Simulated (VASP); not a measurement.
# AcAs (F-43m) in VASP: notebook

Runs on AcAs. Level: PBE. Tasks: single point.

Everything below comes from runs of VASP 6.6.1. Logs are shortened: lines on timing, memory, paths and dates and some standing lists are left out, and cuts for length are marked.

## Step 1: The cell of the first run

It takes space group F-43m (No. 216, cubic). Conventional cell: a = 7.060 Å, b = 7.060 Å, c = 7.060 Å, α = 90.00°, β = 90.00°, γ = 90.00°. Within 4.0 Å of Ac (site symmetry -43m) lie 4 As at 3.06 Å. Within 4.0 Å of As (site symmetry -43m) lie 4 Ac at 3.06 Å.

## Step 2: Single point, PBE (43.98 Å³/atom)

INCAR

```
ALGO = Normal ; EDIFF = 1E-6
ENCUT = 500 ; GGA = PE
GGA_COMPAT = False ; ISIF = 2
ISMEAR = 0 ; LASPH = True
LCHARG = False ; LMAXMIX = 6
LREAL = False ; LWAVE = False
NBANDS = 15 ; NELM = 200
PREC = Accurate ; SIGMA = 0.05
```

KPOINTS

```
k-points
0
Gamma
  6 6 6
```

POSCAR

```
AcAs
1.0
    0.0000000000      3.5298456948      3.5298456948
    3.5298456948      0.0000000000      3.5298456948
    3.5298456948      3.5298456948      0.0000000000
Ac As
1 1
Direct
    0.0000000000      0.0000000000      0.0000000000
    0.2500000000      0.2500000000      0.2500000000
```

Potentials or basis: VASP PAW PBE potentials, release 64 (Ac, As).

Started as:

```sh
cat potpaw_PBE.64/Ac/POTCAR potpaw_PBE.64/As/POTCAR > POTCAR
mpirun -np 1 vasp_std > vasp.out
```

OUTCAR:

```text
EDIFF = 1E-6
   ENCUT = 500
   GGA = PE
   ISIF = 2
   ISMEAR = 0
   LASPH = True
   LREAL = False
   NELM = 200
   PREC = Accurate

 ion  position               nearest neighbor table
   1  0.000  0.000  0.000-   2 3.06   2 3.06   2 3.06   2 3.06
   2  0.250  0.250  0.250-   1 3.06   1 3.06   1 3.06   1 3.06

  LATTYP: Found a face centered cubic cell.
 ALAT       =     7.0596913896

  Lattice vectors:

 A1 = (   0.0000000000,   3.5298456948,   3.5298456948)
 A2 = (   3.5298456948,   0.0000000000,   3.5298456948)
 A3 = (   3.5298456948,   3.5298456948,   0.0000000000)

Analysis of symmetry for initial positions (statically):
=====================================================================
 Subroutine PRICEL returns:
 Original cell was already a primitive cell.

 Routine SETGRP: Setting up the symmetry group for a
 face centered cubic supercell.

 Subroutine GETGRP returns: Found 24 space group operations
 (whereof 24 operations were pure point group operations)
 out of a pool of 48 trial point group operations.

The static configuration has the point symmetry T_d .

Analysis of symmetry for dynamics (positions and initial velocities):
=====================================================================
 Subroutine PRICEL returns:
 Original cell was already a primitive cell.

 Routine SETGRP: Setting up the symmetry group for a
 face centered cubic supercell.

 Subroutine GETGRP returns: Found 24 space group operations
 (whereof 24 operations were pure point group operations)
 out of a pool of 48 trial point group operations.

The dynamic configuration has the point symmetry T_d .

 Subroutine INISYM returns: Found 24 space group operations
 (whereof 24 operations are pure point group operations),
 and found     1 'primitive' translations

----------------------------------------------------------------------------------------

                                     Primitive cell

  volume of cell :      87.9624

  direct lattice vectors                    reciprocal lattice vectors
     0.000000000  3.529845695  3.529845695    -0.141649251  0.141649251  0.141649251
     3.529845695  0.000000000  3.529845695     0.141649251 -0.141649251  0.141649251
     3.529845695  3.529845695  0.000000000     0.141649251  0.141649251 -0.141649251

  length of vectors
     4.991955655  4.991955655  4.991955655     0.245343700  0.245343700  0.245343700

  position of ions in fractional coordinates (direct lattice)
     0.000000000  0.000000000  0.000000000
     0.250000000  0.250000000  0.250000000

  ion indices of the primitive-cell ions
   primitive index   ion index
                 1           1
                 2           2

----------------------------------------------------------------------------------------

 KPOINTS: k-points

Automatic generation of k-mesh.
 Grid dimensions read from file:
 generate k-points for:    6    6    6

 Generating k-lattice:

  Cartesian coordinates                     Fractional coordinates (reciprocal lattice)
    -0.023608209  0.023608209  0.023608209     0.166666667  0.000000000  0.000000000
     0.023608209 -0.023608209  0.023608209     0.000000000  0.166666667  0.000000000
     0.023608209  0.023608209 -0.023608209     0.000000000  0.000000000  0.166666667

  Length of vectors
     0.040890617  0.040890617  0.040890617

  Shift w.r.t. Gamma in fractional coordinates (k-lattice)
     0.000000000  0.000000000  0.000000000

 Subroutine IBZKPT returns following result:
 ===========================================

 Found     16 irreducible k-points:

 Following reciprocal coordinates:
            Coordinates               Weight
  0.000000  0.000000  0.000000      1.000000
  0.166667  0.000000  0.000000      8.000000
  0.333333  0.000000  0.000000      8.000000
  0.500000  0.000000  0.000000      4.000000
  0.166667  0.166667  0.000000      6.000000
  0.333333  0.166667  0.000000     24.000000
[... 8 lines left out ...]
 -0.333333  0.333333  0.166667     24.000000
 -0.333333  0.500000  0.166667     12.000000
   k-points           NKPTS =     16   k-points in BZ     NKDIM =     16   number of bands    NBANDS=     15
   number of dos      NEDOS =    301   number of ions     NIONS =      2
   total plane-waves  NPLWV =  46656
   dimension x,y,z NGX =    36 NGY =   36 NGZ =   36
   dimension x,y,z NGXF=    72 NGYF=   72 NGZF=   72
   ions per type =               1   1
   NGX,Y,Z   is equivalent  to a cutoff of  11.99, 11.99, 11.99 a.u.
   NGXF,Y,Z  is equivalent  to a cutoff of  23.98, 23.98, 23.98 a.u.
 SYSTEM =  unknown system
   PREC   = accura    normal or accurate (medium, high low for compatibility)
   ISTART =      0    job   : 0-new  1-cont  2-samecut
   ICHARG =      2    charge: 1-file 2-atom 10-const
   ISPIN  =      1    spin polarized calculation?
   LNONCOLLINEAR =      F non collinear calculations
   LSORBIT =      F    spin-orbit coupling
   LASPH  =      T    aspherical Exc in radial PAW
   ENCUT  =  500.0 eV  36.75 Ry    6.06 a.u.   9.10  9.10  9.10*2*pi/ulx,y,z
   NELM   =    200;   NELMIN=  2; NELMDL= -5     # of ELM steps
   EDIFF  = 0.1E-05   stopping-criterion for ELM
   LREAL  =      F    real-space projection
   EDIFFG = 0.1E-04   stopping-criterion for IOM
   NSW    =      0    number of steps for IOM
   IBRION =     -1    ionic relax: 0-MD 1-quasi-New 2-CG
   NFREE  =      0    steps in history (QN), initial steepest desc. (CG)
   ISIF   =      2    stress and relaxation
   ISYM   =      2    0-nonsym 1-usesym 2-fastsym
   POTIM  = 0.5000    time-step for ionic-motion
   TEBEG  =    0.0;   TEEND  =   0.0 temperature during run
   PSTRESS=    0.0 pullay stress
   NELECT =      16.0000    total number of electrons
   NUPDOWN=      -1.0000    fix difference up-down
   EMIN   =  10.00;   EMAX   =-10.00  energy-range for DOS
[... 5 lines left out ...]
     AMIX     =   0.40;   BMIX     =  1.00
     AMIX_MAG =   1.60;   BMIX_MAG =  1.00
  volume/ion in A,a.u.               =      43.98       296.80
  Fermi-wavevector in a.u.,A,eV,Ry     =   0.927575  1.752863 11.706394  0.860396
  Thomas-Fermi vector in A             =   2.053660
   LORBIT       =      0    0 simple, 1 ext, 2 COOP (PROOUT), +10 PAW based schemes
   GGA     = PE    functional components
   LHFCALC =     F    Hartree Fock is set to
   AEXX    =    0.0000 exact exchange contribution
   IVDW    =     0    specifies the selected vdW correction
   LEPSILON=     F    determine dielectric tensor
   LRPA    =     F    only Hartree local field effects (RPA)
 non-spin polarized calculation
 Gauss-broadening in eV      SIGMA  =   0.05
  energy-cutoff  :      500.00
  volume of cell :       87.96
 maximum number of plane-waves:      2252
   NGX = 19   NGY = 19   NGZ = 19

 number of electron      16.0000000 magnetization

 Free energy of the ion-electron system (eV)
  ---------------------------------------------------
  ext. energy  EPLUGINS =         0.00000000
  ---------------------------------------------------
  free energy    TOTEN  =       -10.79865977 eV

  energy without entropy =      -10.79865977  energy(sigma->0) =      -10.79865977

 E-fermi :   2.8232     XC(G=0):  -8.0018

 val. band max:        2.5605447720   @ k =  -0.3333   0.5000   0.1667
 cond. band min:       3.6584357511   @ k =   0.0000   0.0000   0.0000
 fundamental gap:      1.0978909791
 Fermi energy:         2.8231820003

 k-point     1 :       0.0000    0.0000    0.0000
  band No.  band energies     occupation
      1     -32.1431      2.00000
      2     -11.8395      2.00000
      3     -11.8395      2.00000
      4     -11.8395      2.00000
      5      -6.5266      2.00000
      6       1.4323      2.00000
      7       1.4323      2.00000
      8       1.4323      2.00000
      9       3.6584      0.00000
     10       5.7496      0.00000
     11       5.7496      0.00000
     12       7.2427      0.00000
     13       7.2427      0.00000
     14       7.2427      0.00000
     15       8.6994      0.00000

 k-point     2 :       0.1667    0.0000    0.0000
  band No.  band energies     occupation
      1     -32.1417      2.00000
      2     -11.9242      2.00000
      3     -11.8483      2.00000
      4     -11.8483      2.00000
      5      -6.3711      2.00000
      6       1.1729      2.00000
      7       1.5358      2.00000
      8       1.5358      2.00000
      9       4.4408      0.00000
     10       5.5315      0.00000
     11       5.5315      0.00000
     12       7.0872      0.00000
     13       7.7012      0.00000
     14       7.7012      0.00000
     15       8.5638      0.00000

 k-point     3 :       0.3333    0.0000    0.0000
  band No.  band energies     occupation
      1     -32.1391      2.00000
      2     -12.0817      2.00000
      3     -11.8659      2.00000
      4     -11.8659      2.00000
      5      -6.0835      2.00000
      6       1.1140      2.00000
      7       1.7211      2.00000
      8       1.7211      2.00000
      9       5.3928      0.00000
     10       5.5931      0.00000
     11       5.5931      0.00000
     12       6.7592      0.00000
     13       7.6536      0.00000
     14       7.7626      0.00000
     15       7.7626      0.00000
[... 199 lines left out ...]
 k-point    15 :      -0.3333    0.3333    0.1667
  band No.  band energies     occupation
      1     -32.1364      2.00000
      2     -12.1349      2.00000
      3     -11.9608      2.00000
      4     -11.9070      2.00000
      5      -5.7872      2.00000
      6       1.2587      2.00000
      7       1.5908      2.00000
      8       2.3271      2.00000
      9       4.2804      0.00000
     10       5.5396      0.00000
     11       6.2128      0.00000
     12       7.3224      0.00000
     13       7.6016      0.00000
     14       8.0777      0.00000
     15       8.1938      0.00000

 k-point    16 :      -0.3333    0.5000    0.1667
  band No.  band energies     occupation
      1     -32.1360      2.00000
      2     -12.1500      2.00000
      3     -11.9555      2.00000
      4     -11.9268      2.00000
      5      -5.7390      2.00000
      6       0.9426      2.00000
      7       1.9291      2.00000
      8       2.5605      2.00000
      9       4.0537      0.00000
     10       5.4738      0.00000
     11       6.5816      0.00000
     12       6.8157      0.00000
     13       7.9630      0.00000
     14       8.0258      0.00000
     15       8.2170      0.00000

------------------------ aborting loop because EDIFF is reached ----------------------------------------

  FORCE on cell =-STRESS in cart. coord.  units (eV):
  Direction    XX          YY          ZZ          XY          YZ          ZX
  --------------------------------------------------------------------------------------
  -------------------------------------------------------------------------------------
  Total       -0.0609417     -0.0609417     -0.0609417      0.0000000      0.0000000     -0.0000000
  in kB       -1.1100129     -1.1100129     -1.1100129      0.0000000      0.0000000     -0.0000000
  external PRESSURE =      -1.1100129 kB  Pullay stress =       0.0000000 kB

 VOLUME and BASIS-vectors are now :
 -----------------------------------------------------------------------------
  energy-cutoff  :      500.00
  volume of cell :       87.96
      direct lattice vectors                 reciprocal lattice vectors
     0.000000000  3.529845695  3.529845695    -0.141649251  0.141649251  0.141649251
     3.529845695  0.000000000  3.529845695     0.141649251 -0.141649251  0.141649251
     3.529845695  3.529845695  0.000000000     0.141649251  0.141649251 -0.141649251

 POSITION                                       TOTAL-FORCE (eV/Angst)
 -----------------------------------------------------------------------------------
      0.00000      0.00000      0.00000        -0.000000     -0.000000      0.000000
      1.76492      1.76492      1.76492         0.000000      0.000000     -0.000000
 -----------------------------------------------------------------------------------
    total drift:                               -0.000000     -0.000000      0.000000

  FREE ENERGIE OF THE ION-ELECTRON SYSTEM (eV)
  ---------------------------------------------------
  free  energy   TOTEN  =       -10.7986597671 eV

  energy  without entropy=      -10.7986597671  energy(sigma->0) =      -10.79865977
```

Wall time 34 s (1 thread of AMD EPYC 7R43 (Zen 3), shared host); peak memory 0.18 GiB.

What came out:

- Free energy: -10.7987 eV
- Pressure: -0.1 GPa
- Band gap on the k mesh: 1.10 eV (least direct gap 1.49 eV)

Levels at points of the mesh, in eV from the valence-band top:
| k point | band 4 | band 5 | band 6 | band 7 | band 8 | band 9 | band 10 | band 11 | band 12 | band 13 |
| --- | --- | --- | --- | --- | --- | --- | --- | --- | --- | --- |
| (0.00, 0.00, 0.00) | -14.40 | -9.09 | -1.13 | -1.13 | -1.13 | 1.10 | 3.19 | 3.19 | 4.68 | 4.68 |
| (0.50, 0.00, 0.00) | -14.44 | -8.51 | -1.29 | -0.76 | -0.76 | 2.91 | 3.32 | 3.50 | 3.50 | 4.37 |
| (0.50, 0.50, 0.00) | -14.49 | -8.31 | -2.00 | -0.01 | -0.01 | 1.54 | 2.96 | 4.28 | 4.28 | 4.45 |

Caveat: spin-orbit coupling is left out, which moves the levels of the heavy elements.

(Part 1 of 2 ends here.)
